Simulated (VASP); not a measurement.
# FeO (P1) in VASP: single point with PBE+U

Aim: the single point of FeO with PBE+U.

All numbers are computed with VASP 6.6.1; they aren't measurements. Logs are shortened: lines on timing, memory, paths and dates and some standing lists are left out, and cuts for length are marked.

### Step 1. The cell of the first run

The typed cell holds 2 atoms: a = 3.062 Å, b = 3.062 Å, c = 3.062 Å, α = 60.00°, β = 60.00°, γ = 60.00°.

### Step 2. Single point, PBE+U, collinear spin, zero start

The input, INCAR:

```
SYSTEM = FeO
PREC     = Accurate       ! precision mode
ENCUT    = 600            ! plane-wave cutoff, eV
EDIFF    = 1E-6           ! SCF threshold, eV
ISMEAR   = -1             ! smearing method
SIGMA    = 0.1            ! smearing width, eV
LREAL    = .False.        ! projectors in reciprocal space
LASPH    = .True.         ! aspherical terms in the spheres
NELM     = 200            ! most SCF steps
ALGO     = Normal         ! electronic algorithm
ISIF     = 2              ! what is computed and relaxed
LWAVE    = .False.        ! write WAVECAR
LCHARG   = .False.        ! write CHGCAR
ISPIN    = 2              ! spin polarisation
MAGMOM   = 0 0            ! initial moments
LORBIT   = 11             ! projections on sites
LMAXMIX  = 4              ! l up to which the mixer works
LDAU     = .True.         ! DFT+U
LDAUTYPE = 2            
LDAUL    = 2 -1           ! shell
LDAUU    = 5 0            ! U, eV
LDAUJ    = 0 0          
LDAUPRINT= 1            
GGA      = PE             ! functional
NBANDS   = 18             ! bands
GGA_COMPAT= .False.
```

The input, KPOINTS:

```
Automatic mesh
0
Gamma
  4 4 4
  0 0 0
```

The input, POSCAR:

```
FeO
1.0
    0.0000000000      2.1650000000      2.1650000000
    2.1650000000      0.0000000000      2.1650000000
    2.1650000000      2.1650000000      0.0000000000
Fe O
1 1
Direct
    0.0033974900      0.0054368000     -0.0050785300
    0.5079725200      0.4951055300      0.5027341900
```

Potentials or basis: VASP PAW PBE potentials, release 64 (Fe, O).

The run is started by

```bash
$ cat potpaw_PBE.64/Fe/POTCAR potpaw_PBE.64/O/POTCAR > POTCAR
$ mpirun -np 1 vasp_std > vasp.out
```

OUTCAR:

```text
SYSTEM = FeO
   PREC = Accurate
   ENCUT = 600
   EDIFF = 1E-6
   ISMEAR = -1
   LREAL = .False.
   LASPH = .True.
   NELM = 200
   ISIF = 2
   ISPIN = 2
   LORBIT = 11
   GGA = PE

 ion  position               nearest neighbor table
   1  0.003  0.005  0.995-   2 2.14   2 2.15   2 2.16   2 2.17   2 2.18   2 2.19
   2  0.508  0.495  0.503-   1 2.14   1 2.15   1 2.16   1 2.17   1 2.18   1 2.19

  LATTYP: Found a face centered cubic cell.
 ALAT       =     4.3300000000

  Lattice vectors:

 A1 = (   0.0000000000,   2.1650000000,   2.1650000000)
 A2 = (   2.1650000000,   0.0000000000,   2.1650000000)
 A3 = (   2.1650000000,   2.1650000000,   0.0000000000)

Analysis of symmetry for initial positions (statically):
=====================================================================
 Subroutine PRICEL returns:
 Original cell was already a primitive cell.

 Routine SETGRP: Setting up the symmetry group for a
 face centered cubic supercell.

 Subroutine GETGRP returns: Found  1 space group operations
 (whereof  1 operations were pure point group operations)
 out of a pool of 48 trial point group operations.

The static configuration has the point symmetry C_1 .

Analysis of symmetry for dynamics (positions and initial velocities):
=====================================================================
 Subroutine PRICEL returns:
 Original cell was already a primitive cell.

 Routine SETGRP: Setting up the symmetry group for a
 face centered cubic supercell.

 Subroutine GETGRP returns: Found  1 space group operations
 (whereof  1 operations were pure point group operations)
 out of a pool of 48 trial point group operations.

The dynamic configuration has the point symmetry C_1 .

Analysis of structural, dynamic, and magnetic symmetry:
=====================================================================
 Subroutine PRICEL returns:
 Original cell was already a primitive cell.

 Routine SETGRP: Setting up the symmetry group for a
 face centered cubic supercell.

 Subroutine GETGRP returns: Found  1 space group operations
 (whereof  1 operations were pure point group operations)
 out of a pool of 48 trial point group operations.

The overall configuration has the point symmetry C_1 .

 Subroutine INISYM returns: Found  1 space group operations
 (whereof  1 operations are pure point group operations),
 and found     1 'primitive' translations

----------------------------------------------------------------------------------------

                                     Primitive cell

  volume of cell :      20.2957

  direct lattice vectors                    reciprocal lattice vectors
     0.000000000  2.165000000  2.165000000    -0.230946882  0.230946882  0.230946882
     2.165000000  0.000000000  2.165000000     0.230946882 -0.230946882  0.230946882
     2.165000000  2.165000000  0.000000000     0.230946882  0.230946882 -0.230946882

  length of vectors
     3.061772363  3.061772363  3.061772363     0.400011734  0.400011734  0.400011734

  position of ions in fractional coordinates (direct lattice)
     0.003397490  0.005436800  0.994921470
     0.507972520  0.495105530  0.502734190

  ion indices of the primitive-cell ions
   primitive index   ion index
                 1           1
                 2           2

----------------------------------------------------------------------------------------

 KPOINTS: Automatic mesh
[... 66 lines left out ...]
   ENCUT  =  600.0 eV  44.10 Ry    6.64 a.u.   6.12  6.12  6.12*2*pi/ulx,y,z
   NELM   =    200;   NELMIN=  2; NELMDL= -5     # of ELM steps
   EDIFF  = 0.1E-05   stopping-criterion for ELM
   LREAL  =      F    real-space projection
   EDIFFG = 0.1E-04   stopping-criterion for IOM
   NSW    =      0    number of steps for IOM
   IBRION =     -1    ionic relax: 0-MD 1-quasi-New 2-CG
   NFREE  =      0    steps in history (QN), initial steepest desc. (CG)
   ISIF   =      2    stress and relaxation
   ISYM   =      2    0-nonsym 1-usesym 2-fastsym
   POTIM  = 0.5000    time-step for ionic-motion
   TEBEG  =    0.0;   TEEND  =   0.0 temperature during run
   PSTRESS=    0.0 pullay stress
   NELECT =      14.0000    total number of electrons
   NUPDOWN=      -1.0000    fix difference up-down
   EMIN   =  10.00;   EMAX   =-10.00  energy-range for DOS
   EFERMI =   0.00;   METHOD = LEGACY
   ISMEAR =    -1;   SIGMA  =   0.10  broadening in eV -4-tet -1-fermi 0-gaus
   EFERMI_NEDOS =   21; number of points for ismear=-14 and -15
   IALGO  =     38    algorithm
   IMIX   =      4    mixing-type and parameters
     AMIX     =   0.40;   BMIX     =  1.00
     AMIX_MAG =   1.60;   BMIX_MAG =  1.00
  volume/ion in A,a.u.               =      10.15        68.48
  Fermi-wavevector in a.u.,A,eV,Ry     =   1.446493  2.733475 28.468033  2.092341
  Thomas-Fermi vector in A             =   2.564555
   LORBIT       =     11    0 simple, 1 ext, 2 COOP (PROOUT), +10 PAW based schemes
 LDA+U is selected, type is set to LDAUTYPE =  2
   angular momentum for each species LDAUL =     2   -1
   U (eV)           for each species LDAUU =   5.0  0.0
   J (eV)           for each species LDAUJ =   0.0  0.0
   GGA     = PE    functional components
   LHFCALC =     F    Hartree Fock is set to
   AEXX    =    0.0000 exact exchange contribution
   IVDW    =     0    specifies the selected vdW correction
   LEPSILON=     F    determine dielectric tensor
   LRPA    =     F    only Hartree local field effects (RPA)
 spin polarized calculation
  energy-cutoff  :      600.00
  volume of cell :       20.30
 maximum number of plane-waves:       700
   NGX = 13   NGY = 13   NGZ = 13

 number of electron      14.0000002 magnetization       0.0000003

atom =   1  type =  1  l = 2

 onsite density matrix

spin component  1

  0.9655 -0.0000  0.0008  0.0000 -0.0000
 -0.0000  0.9655 -0.0001  0.0000  0.0003
  0.0008 -0.0001  0.1232  0.0002  0.0002
  0.0000  0.0000  0.0002  0.9655  0.0004
 -0.0000  0.0003  0.0002  0.0004  0.1233

spin component  2

  0.9655 -0.0000 -0.0006  0.0000  0.0000
 -0.0000  0.9655 -0.0002 -0.0000  0.0001
 -0.0006 -0.0002  0.1232 -0.0001  0.0002
  0.0000 -0.0000 -0.0001  0.9655 -0.0003
  0.0000  0.0001  0.0002 -0.0003  0.1233

 occupancies and eigenvectors

  o =  0.1231  v =  0.0007 -0.0003 -0.7743 -0.0002  0.6328  0.0000  0.0000  0.0000  0.0000  0.0000      0.0000  0.0000  0.0000  0.0000  0.0000  0.0000  0.0000  0.0000  0.0000  0.0000
  o =  0.1231  v =  0.0000  0.0000  0.0000  0.0000  0.0000  0.0005  0.0002  0.7747 -0.0001 -0.6323      0.0000  0.0000  0.0000  0.0000  0.0000  0.0000  0.0000  0.0000  0.0000  0.0000
  o =  0.1234  v = -0.0006 -0.0002  0.6328 -0.0005  0.7743  0.0000  0.0000  0.0000  0.0000  0.0000      0.0000  0.0000  0.0000  0.0000  0.0000  0.0000  0.0000  0.0000  0.0000  0.0000
  o =  0.1234  v =  0.0000  0.0000  0.0000  0.0000  0.0000 -0.0004 -0.0000 -0.6323 -0.0004 -0.7747      0.0000  0.0000  0.0000  0.0000  0.0000  0.0000  0.0000  0.0000  0.0000  0.0000
  o =  0.9655  v =  0.0907  0.9735 -0.0001 -0.2100  0.0002  0.0000  0.0000  0.0000  0.0000  0.0000      0.0000  0.0000  0.0000  0.0000  0.0000  0.0000  0.0000  0.0000  0.0000  0.0000
  o =  0.9655  v =  0.0000  0.0000  0.0000  0.0000  0.0000  0.0320  0.9995 -0.0002  0.0022  0.0001      0.0000  0.0000  0.0000  0.0000  0.0000  0.0000  0.0000  0.0000  0.0000  0.0000
  o =  0.9655  v =  0.0000  0.0000  0.0000  0.0000  0.0000  0.2365 -0.0055 -0.0000 -0.9716  0.0004      0.0000  0.0000  0.0000  0.0000  0.0000  0.0000  0.0000  0.0000  0.0000  0.0000
  o =  0.9655  v =  0.2153 -0.2250  0.0000 -0.9503 -0.0005  0.0000  0.0000  0.0000  0.0000  0.0000      0.0000  0.0000  0.0000  0.0000  0.0000  0.0000  0.0000  0.0000  0.0000  0.0000
  o =  0.9655  v =  0.9723 -0.0409  0.0009  0.2300  0.0001  0.0000  0.0000  0.0000  0.0000  0.0000      0.0000  0.0000  0.0000  0.0000  0.0000  0.0000  0.0000  0.0000  0.0000  0.0000
  o =  0.9655  v =  0.0000  0.0000  0.0000  0.0000  0.0000  0.9711 -0.0316 -0.0007  0.2366 -0.0001      0.0000  0.0000  0.0000  0.0000  0.0000  0.0000  0.0000  0.0000  0.0000  0.0000

 number of electron      14.0000002 magnetization      -0.0000001

 Free energy of the ion-electron system (eV)
  ---------------------------------------------------
  ext. energy  EPLUGINS =         0.00000000
  ---------------------------------------------------
  free energy    TOTEN  =       -11.29576855 eV

  energy without entropy =      -11.29576819  energy(sigma->0) =      -11.29576837

 E-fermi :   4.7675     XC(G=0): -12.0666

 val. band max:        3.1998767931   @ k =   0.5000  -0.2500  -0.2500
 cond. band min:       6.1182017176   @ k =   0.0000   0.0000   0.0000
 fundamental gap:      2.9183249245
 Fermi energy:         4.7674963346

 spin component 1

 k-point     1 :       0.0000    0.0000    0.0000
  band No.  band energies     occupation
      1     -14.6169      1.00000
      2       1.6275      1.00000
      3       1.6336      1.00000
      4       1.6568      1.00000
      5       2.2008      1.00000
      6       2.2316      1.00000
[... 1001 lines left out ...]
     17      32.6110      0.00000
     18      34.7365      0.00000

 [... further k-points ...]

------------------------ aborting loop because EDIFF is reached ----------------------------------------

  FORCE on cell =-STRESS in cart. coord.  units (eV):
  Direction    XX          YY          ZZ          XY          YZ          ZX
  --------------------------------------------------------------------------------------
  -------------------------------------------------------------------------------------
  Total       -2.3750513     -2.3450066     -2.3721087     -0.0006189     -0.0013807      0.0003371
  in kB     -187.4907632   -185.1189839   -187.2584731     -0.0488579     -0.1089966      0.0266099
  external PRESSURE =    -186.6227401 kB  Pullay stress =       0.0000000 kB

 VOLUME and BASIS-vectors are now :
 -----------------------------------------------------------------------------
  energy-cutoff  :      600.00
  volume of cell :       20.30
      direct lattice vectors                 reciprocal lattice vectors
     0.000000000  2.165000000  2.165000000    -0.230946882  0.230946882  0.230946882
     2.165000000  0.000000000  2.165000000     0.230946882 -0.230946882  0.230946882
     2.165000000  2.165000000  0.000000000     0.230946882  0.230946882 -0.230946882

 POSITION                                       TOTAL-FORCE (eV/Angst)
 -----------------------------------------------------------------------------------
      2.16578      2.16136      0.01913        -0.019732      0.098141     -0.045295
      2.16032      2.18818      2.17166         0.019732     -0.098141      0.045295
 -----------------------------------------------------------------------------------
    total drift:                                0.000006      0.000273     -0.000397

  FREE ENERGIE OF THE ION-ELECTRON SYSTEM (eV)
  ---------------------------------------------------
  free  energy   TOTEN  =       -11.2957685469 eV

  energy  without entropy=      -11.2957681871  energy(sigma->0) =      -11.29576837

 total charge

# of ion       s       p       d       tot
------------------------------------------
    1        0.263   0.324   6.261   6.849
    2        1.536   3.441   0.000   4.977
--------------------------------------------------
tot          1.799   3.766   6.261  11.826

 magnetization (x)

# of ion       s       p       d       tot
------------------------------------------
    1        0.000  -0.000  -0.000  -0.000
    2        0.000  -0.000   0.000   0.000
--------------------------------------------------
tot          0.000  -0.000  -0.000  -0.000
```

It took 29 s on 1 thread of Intel Xeon 8481C, shared host; peak memory 0.16 GiB.

What came out:

```
Free energy                                           : -11.2958 eV
Pressure                                              : -18.7 GPa
Largest force                                         : 0.110 eV/Å
Band gap on the k mesh                                : 2.92 eV (least direct gap 3.28 eV)
Net moment                                            : 0.00 μB per cell
Valence electrons inside the program's atomic spheres : Fe 6.85; O 4.98
```

Forces in eV/Å, atoms in the order of the input:
```
Fe  -0.020  0.098 -0.045
O    0.020 -0.098  0.045
```

Eigenvalues of the final occupation matrices:
| site | spin | trace | eigenvalues |
| --- | --- | --- | --- |
| site 1 d | 1 | 3.14 | 0.12 0.12 0.97 0.97 0.97 |
| site 1 d | 2 | 3.14 | 0.12 0.12 0.97 0.97 0.97 |

Caveat: the k points lie up to 0.63 Å⁻¹ apart; no moment was typed at the start, so none could form. A k mesh can miss the band edges.
